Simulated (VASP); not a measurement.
# InGaAs2 in VASP: a series of runs

The runs below take InGaAs2 through single point, with PBEsol.

All numbers are computed with VASP 6.6.1; they aren't measurements. Logs are shortened: lines on timing, memory, paths and dates and some standing lists are left out, and cuts for length are marked.

## Step 1: The cell of the first run

It takes space group P-4m2 (No. 115, tetragonal). The conventional cell has a = 4.225 Å, b = 4.225 Å, c = 5.962 Å, α = 90.00°, β = 90.00°, γ = 90.00°. In (site symmetry -4m2) has 4 As at 2.65 Å within 3.5 Å. Within 3.3 Å of As (site symmetry 2mm) lie 2 Ga at 2.52 Å and 2 In at 2.65 Å. Ga (site symmetry -4m2) has 4 As at 2.52 Å within 3.3 Å.

## Step 2: Single point, PBEsol

File INCAR:

```
SYSTEM = InGaAs2
PREC = Accurate ; ENCUT = 500
EDIFF = 1E-6 ; ISMEAR = 0
SIGMA = 0.05 ; LREAL = .FALSE.
LASPH = .TRUE. ; NELM = 120
ALGO = Normal ; ISIF = 2
LWAVE = .FALSE. ; LCHARG = .TRUE.
GGA = PS ; LELF = .TRUE.
LVHAR = .TRUE. ; NBANDS = 26
GGA_COMPAT = .FALSE.
```

File KPOINTS:

```
regular mesh
0
G
  6 6 5
  0 0 0
```

File POSCAR:

```
InGaAs2
1.0
    4.2250012014      0.0000000000      0.0000000000
    0.0000000000      4.2250012014      0.0000000000
    0.0000000000      0.0000000000      5.9621480000
In As Ga
1 2 1
Direct
    0.0000000000      0.0000000000      0.5000000000
    0.0000000000      0.5000000000      0.2315250000
    0.5000000000      0.0000000000      0.7684750000
    0.5000000000      0.5000000000      0.0000000000
```

Potentials or basis: VASP PAW PBE potentials, release 64 (In_d, As, Ga_d).

On the command line:

```console
$ cat potpaw_PBE.64/In_d/POTCAR potpaw_PBE.64/As/POTCAR potpaw_PBE.64/Ga_d/POTCAR > POTCAR
$ mpirun -np 1 vasp_std > vasp.out
```

OUTCAR:

```text
SYSTEM = InGaAs2
   PREC = Accurate
   ENCUT = 500
   EDIFF = 1E-6
   ISMEAR = 0
   LREAL = .FALSE.
   LASPH = .TRUE.
   NELM = 120
   ISIF = 2
   GGA = PS

 ion  position               nearest neighbor table
   1  0.000  0.000  0.500-   2 2.65   3 2.65   2 2.65   3 2.65
   2  0.000  0.500  0.232-   4 2.52   4 2.52   1 2.65   1 2.65
   3  0.500  0.000  0.768-   4 2.52   4 2.52   1 2.65   1 2.65
   4  0.500  0.500  0.000-   2 2.52   3 2.52   3 2.52   2 2.52

  LATTYP: Found a simple tetragonal cell.
 ALAT       =     4.2250012014
 C/A-ratio  =     1.4111588887

  Lattice vectors:

 A1 = (   4.2250012014,   0.0000000000,   0.0000000000)
 A2 = (   0.0000000000,   4.2250012014,   0.0000000000)
 A3 = (   0.0000000000,   0.0000000000,   5.9621480000)

Analysis of symmetry for initial positions (statically):
=====================================================================
 Subroutine PRICEL returns:
 Original cell was already a primitive cell.

 Routine SETGRP: Setting up the symmetry group for a
 simple tetragonal supercell.

 Subroutine GETGRP returns: Found  8 space group operations
 (whereof  8 operations were pure point group operations)
 out of a pool of 16 trial point group operations.

The static configuration has the point symmetry D_2d.

Analysis of symmetry for dynamics (positions and initial velocities):
=====================================================================
 Subroutine PRICEL returns:
 Original cell was already a primitive cell.

 Routine SETGRP: Setting up the symmetry group for a
 simple tetragonal supercell.

 Subroutine GETGRP returns: Found  8 space group operations
 (whereof  8 operations were pure point group operations)
 out of a pool of 16 trial point group operations.

The dynamic configuration has the point symmetry D_2d.

 Subroutine INISYM returns: Found  8 space group operations
 (whereof  8 operations are pure point group operations),
 and found     1 'primitive' translations

----------------------------------------------------------------------------------------

                                     Primitive cell

  volume of cell :     106.4281

  direct lattice vectors                    reciprocal lattice vectors
     4.225001201  0.000000000  0.000000000     0.236686323  0.000000000  0.000000000
     0.000000000  4.225001201  0.000000000     0.000000000  0.236686323  0.000000000
     0.000000000  0.000000000  5.962148000     0.000000000  0.000000000  0.167724786

[... 87 lines left out ...]
   EDIFF  = 0.1E-05   stopping-criterion for ELM
   LREAL  =      F    real-space projection
   EDIFFG = 0.1E-04   stopping-criterion for IOM
   NSW    =      0    number of steps for IOM
   IBRION =     -1    ionic relax: 0-MD 1-quasi-New 2-CG
   NFREE  =      0    steps in history (QN), initial steepest desc. (CG)
   ISIF   =      2    stress and relaxation
   ISYM   =      2    0-nonsym 1-usesym 2-fastsym
   POTIM  = 0.5000    time-step for ionic-motion
   TEBEG  =    0.0;   TEEND  =   0.0 temperature during run
   PSTRESS=    0.0 pullay stress
   NELECT =      36.0000    total number of electrons
   NUPDOWN=      -1.0000    fix difference up-down
   EMIN   =  10.00;   EMAX   =-10.00  energy-range for DOS
   EFERMI =   0.00;   METHOD = LEGACY
   ISMEAR =     0;   SIGMA  =   0.05  broadening in eV -4-tet -1-fermi 0-gaus
   EFERMI_NEDOS =   21; number of points for ismear=-14 and -15
   IALGO  =     38    algorithm
   IMIX   =      4    mixing-type and parameters
     AMIX     =   0.40;   BMIX     =  1.00
     AMIX_MAG =   1.60;   BMIX_MAG =  1.00
  volume/ion in A,a.u.               =      26.61       179.55
  Fermi-wavevector in a.u.,A,eV,Ry     =   1.140662  2.155538 17.702664  1.301109
  Thomas-Fermi vector in A             =   2.277363
   LORBIT       =      0    0 simple, 1 ext, 2 COOP (PROOUT), +10 PAW based schemes
   GGA     = PS    functional components
   LHFCALC =     F    Hartree Fock is set to
   AEXX    =    0.0000 exact exchange contribution
   IVDW    =     0    specifies the selected vdW correction
   LEPSILON=     F    determine dielectric tensor
   LRPA    =     F    only Hartree local field effects (RPA)
 non-spin polarized calculation
 Gauss-broadening in eV      SIGMA  =   0.05
  energy-cutoff  :      500.00
  volume of cell :      106.43
 maximum number of plane-waves:      2725
 NGX is ok and might be reduce to    32
   NGX = 15   NGY = 15   NGZ = 21

 number of electron      35.9999991 magnetization

 Free energy of the ion-electron system (eV)
  ---------------------------------------------------
  ext. energy  EPLUGINS =         0.00000000
  ---------------------------------------------------
  free energy    TOTEN  =       -17.44830093 eV

  energy without entropy =      -17.44797672  energy(sigma->0) =      -17.44813882

 E-fermi :   3.6055     XC(G=0):  -9.2602

 val. band max:        3.6050737453   @ k =   0.0000   0.0000   0.0000
 cond. band min:       4.3001432598   @ k =   0.5000   0.0000   0.4000
 fundamental gap:      0.6950695146
 Fermi energy:         3.6054536271

 k-point     1 :       0.0000    0.0000    0.0000
  band No.  band energies     occupation
      1     -11.1716      2.00000
      2     -11.1177      2.00000
      3     -11.1177      2.00000
      4     -11.0894      2.00000
      5     -11.0569      2.00000
      6     -10.7237      2.00000
[... 685 lines left out ...]
     25      10.5809      0.00000
     26      10.8645      0.00000

 [... further k-points ...]

------------------------ aborting loop because EDIFF is reached ----------------------------------------

  FORCE on cell =-STRESS in cart. coord.  units (eV):
  Direction    XX          YY          ZZ          XY          YZ          ZX
  --------------------------------------------------------------------------------------
  -------------------------------------------------------------------------------------
  Total       -1.7342685     -1.7342685     -1.5655619      0.0000000      0.0000000      0.0000000
  in kB      -26.1078123    -26.1078123    -23.5680907      0.0000000      0.0000000      0.0000000
  external PRESSURE =     -25.2612385 kB  Pullay stress =       0.0000000 kB

 VOLUME and BASIS-vectors are now :
 -----------------------------------------------------------------------------
  energy-cutoff  :      500.00
  volume of cell :      106.43
      direct lattice vectors                 reciprocal lattice vectors
     4.225001201  0.000000000  0.000000000     0.236686323  0.000000000  0.000000000
     0.000000000  4.225001201  0.000000000     0.000000000  0.236686323  0.000000000
     0.000000000  0.000000000  5.962148000     0.000000000  0.000000000  0.167724786

 POSITION                                       TOTAL-FORCE (eV/Angst)
 -----------------------------------------------------------------------------------
      0.00000      0.00000      2.98107         0.000000      0.000000      0.000000
      0.00000      2.11250      1.38039        -0.000000      0.000000     -0.040212
      2.11250      0.00000      4.58176         0.000000      0.000000      0.040212
      2.11250      2.11250      0.00000        -0.000000     -0.000000      0.000000
 -----------------------------------------------------------------------------------
    total drift:                                0.000000     -0.000000     -0.000000

  FREE ENERGIE OF THE ION-ELECTRON SYSTEM (eV)
  ---------------------------------------------------
  free  energy   TOTEN  =       -17.4483009260 eV

  energy  without entropy=      -17.4479767179  energy(sigma->0) =      -17.44813882
```

OSZICAR:

```text
N       E                     dE             d eps       ncg     rms          rms(c)
DAV:   1     0.266974085266E+03    0.26697E+03   -0.16388E+04  1560   0.167E+03
DAV:   2     0.132790059681E+02   -0.25370E+03   -0.24513E+03  1654   0.396E+02
DAV:   3    -0.167826262992E+02   -0.30062E+02   -0.29681E+02  1904   0.131E+02
DAV:   4    -0.178760199876E+02   -0.10934E+01   -0.10904E+01  1862   0.262E+01
DAV:   5    -0.179111347114E+02   -0.35115E-01   -0.35102E-01  2188   0.463E+00    0.515E+00
DAV:   6    -0.175007593772E+02    0.41038E+00   -0.67069E-01  2186   0.119E+01    0.279E+00
DAV:   7    -0.174515928389E+02    0.49167E-01   -0.28556E-01  2418   0.356E+00    0.793E-01
DAV:   8    -0.174480031500E+02    0.35897E-02   -0.35176E-02  1956   0.220E+00    0.306E-01
DAV:   9    -0.174481534263E+02   -0.15028E-03   -0.43310E-03  2190   0.945E-01    0.150E-01
DAV:  10    -0.174482532644E+02   -0.99838E-04   -0.44895E-04  1778   0.165E-01    0.814E-02
DAV:  11    -0.174483016606E+02   -0.48396E-04   -0.18726E-04  1740   0.145E-01    0.480E-02
DAV:  12    -0.174483006908E+02    0.96977E-06   -0.32703E-05  1706   0.510E-02    0.103E-02
DAV:  13    -0.174483009260E+02   -0.23518E-06   -0.49908E-06  1896   0.117E-02
   1 F= -.17448301E+02 E0= -.17448139E+02  d E =-.324208E-03
```

stdout:

```text
POSCAR found type information on POSCAR InAsGa
 POSCAR found :  3 types and       4 ions
 scaLAPACK will be used
 -----------------------------------------------------------------------------
|                                                                             |
|                                                                             |
|     You enforced a specific xc type in the INCAR file but a different       |
|     I HOPE YOU KNOW WHAT YOU ARE DOING!                                     |
|                                                                             |
 -----------------------------------------------------------------------------

 LDA part: xc-table for (Slater+PW92), standard interpolation
 POSCAR, INCAR and KPOINTS ok, starting setup
 FFT: planning ... GRIDC
 FFT: planning ... GRID_SOFT
 FFT: planning ... GRID
 WAVECAR not read
 entering main loop
```

It took 77 s on 1 thread of Intel Xeon 8481C, shared host; peak memory 0.26 GiB.

What came out:

* Free energy: -17.4483 eV
* Pressure: -2.5 GPa
* Largest force: 0.040 eV/Å
* Band gap on the k mesh: zero (filled and empty bands touch)

Forces in eV/Å, atoms in the order of the input:
```
In   0.000  0.000  0.000
As   0.000  0.000 -0.040
As   0.000  0.000  0.040
Ga   0.000  0.000  0.000
```

Caveat: semilocal functionals underestimate gaps, and a narrow one can read as zero; the PAW data sets were made with another functional, which shifts forces and pressure a little; spin-orbit coupling is left out, which moves the levels of the heavy elements.

## Step 3: Single point, PBEsol

File INCAR:

```
PREC = Accurate
ENCUT = 500
EDIFF = 1E-6
ISMEAR = 0
SIGMA = 0.05
LREAL = False
LASPH = True
NELM = 120
ALGO = Normal
ISIF = 2
LWAVE = False
LCHARG = True
GGA = PS
LELF = True
LVHAR = True
NBANDS = 26
GGA_COMPAT = False
```

File KPOINTS:

```
regular mesh
0
Gamma
  6 6 5
```

POSCAR: that of step 2 with these lines changed.

```diff
@@ -8,3 +8,3 @@
 Direct
-    0.0000000000      0.0000000000      0.5000000000
+    0.0000000000      0.0000000000      0.5016772479
     0.0000000000      0.5000000000      0.2315250000
```

Potentials or basis: VASP PAW PBE potentials, release 64 (In_d, As, Ga_d).

On the command line:

```console
$ cat potpaw_PBE.64/In_d/POTCAR potpaw_PBE.64/As/POTCAR potpaw_PBE.64/Ga_d/POTCAR > POTCAR
$ mpirun -np 1 vasp_std > vasp.out
```

Run time: 2 min. Hardware: 1 thread of Intel Xeon 8481C, shared host; peak memory 0.3 GiB.

The run converged. Its results:

* Free energy: -17.4479 eV
* Pressure: -2.5 GPa
* Largest force: 0.090 eV/Å
* Band gap on the k mesh: 0.03 eV

Forces on the atoms (eV/Å):
```
In   0.000  0.000 -0.090
As   0.000  0.000 -0.007
As   0.000  0.000  0.074
Ga   0.000  0.000  0.023
```

Stress tensor (GPa, compression positive):
```
-2.50  0.00  0.00
 0.00 -2.72  0.00
 0.00  0.00 -2.36
```

Levels at points of the mesh, in eV from the valence-band top:
| k point | band 15 | band 16 | band 17 | band 18 | band 19 | band 20 | band 21 | band 22 |
| --- | --- | --- | --- | --- | --- | --- | --- | --- |
| (0.00, 0.00, 0.00) | -2.39 | -0.42 | -0.10 | 0.00 | 0.03 | 1.53 | 1.76 | 3.76 |
| (0.50, 0.00, 0.00) | -3.00 | -2.76 | -1.37 | -0.79 | 1.92 | 2.92 | 4.78 | 4.88 |
| (0.00, 0.50, 0.00) | -2.99 | -2.76 | -1.35 | -0.84 | 1.93 | 2.89 | 4.77 | 4.84 |
| (0.50, 0.50, 0.00) | -2.45 | -2.33 | -2.31 | -2.16 | 1.46 | 1.51 | 1.64 | 1.94 |

Caveat: semilocal functionals underestimate gaps, and a narrow one can read as zero; the PAW data sets were made with another functional, which shifts forces and pressure a little; spin-orbit coupling is left out, which moves the levels of the heavy elements.

## Step 4: Single point, PBEsol

File INCAR:

```
SYSTEM = InGaAs2
PREC = Accurate
ENCUT = 500
EDIFF = 1E-6
ISMEAR = 0
SIGMA = 0.05
LREAL = .False.
LASPH = .True.
NELM = 120
ALGO = Normal
ISIF = 2
LWAVE = .False.
LCHARG = .False.
GGA = PS
NBANDS = 26
GGA_COMPAT = .False.
```

File KPOINTS:

```
Automatic mesh
0
Gamma
  6 6 5
  0 0 0
```

POSCAR: that of step 3 with these lines changed.

```diff
@@ -8,3 +8,3 @@
 Direct
-    0.0000000000      0.0000000000      0.5016772479
+    0.0000000000      0.0000000000      0.4983227521
     0.0000000000      0.5000000000      0.2315250000
```

On the command line:

```console
$ cat potpaw_PBE.64/In_d/POTCAR potpaw_PBE.64/As/POTCAR potpaw_PBE.64/Ga_d/POTCAR > POTCAR
$ mpirun -np 1 vasp_std > vasp.out
```

It took 1.8 min on 1 thread of Intel Xeon 8481C, shared host; peak memory 0.3 GiB.

Results (log left out):

```yaml
Free_energy: -17.4479 eV
Pressure: -2.5 GPa
Largest_force: 0.090 eV/Å
Band_gap_on_the_k_mesh: 0.03 eV
```

Forces in eV/Å, atoms in the order of the input:
```
In   0.000  0.000  0.090
As   0.000  0.000 -0.074
As   0.000  0.000  0.007
Ga   0.000  0.000 -0.023
```

Stress tensor (GPa, compression positive):
```
-2.72  0.00  0.00
 0.00 -2.50  0.00
 0.00  0.00 -2.36
```

Levels at points of the mesh, in eV from the valence-band top:
```
           k point  band 16  band 17  band 18  band 19  band 20  band 21
(0.00, 0.00, 0.00)    -0.42    -0.10     0.00     0.03     1.53     1.76
(0.50, 0.00, 0.00)    -2.76    -1.35    -0.84     1.93     2.89     4.77
(0.00, 0.50, 0.00)    -2.76    -1.37    -0.79     1.92     2.92     4.78
(0.50, 0.50, 0.00)    -2.33    -2.31    -2.16     1.46     1.51     1.64
```

Caveat: semilocal functionals underestimate gaps, and a narrow one can read as zero; the PAW data sets were made with another functional, which shifts forces and pressure a little; spin-orbit coupling is left out, which moves the levels of the heavy elements.

## Step 5: The runs side by side

| cell | gap on the mesh (eV) | pressure (GPa) | largest force (eV/Å) |
| --- | --- | --- | --- |
| as given, atomic positions A | none | -2.5 | 0.04 |
| as given, atomic positions B | 0.03 | -2.5 | 0.09 |
| as given, atomic positions C | 0.03 | -2.5 | 0.09 |

Alike in all rows: task single point; level PBEsol; potentials or basis VASP PAW PBE potentials, release 64 (In_d, As, Ga_d); no spin polarisation; k mesh 6 × 6 × 5; cutoff (eV) 500; smearing gaussian 0.05 eV.

Caveats: semilocal functionals underestimate gaps, and a narrow one can read as zero; the PAW data sets were made with another functional, which shifts forces and pressure a little; spin-orbit coupling is left out, which moves the levels of the heavy elements.

Absolute energies hang on the potentials; compare differences alone.

The gap in the log of VASP goes by the Fermi energy; the results here count the filled bands.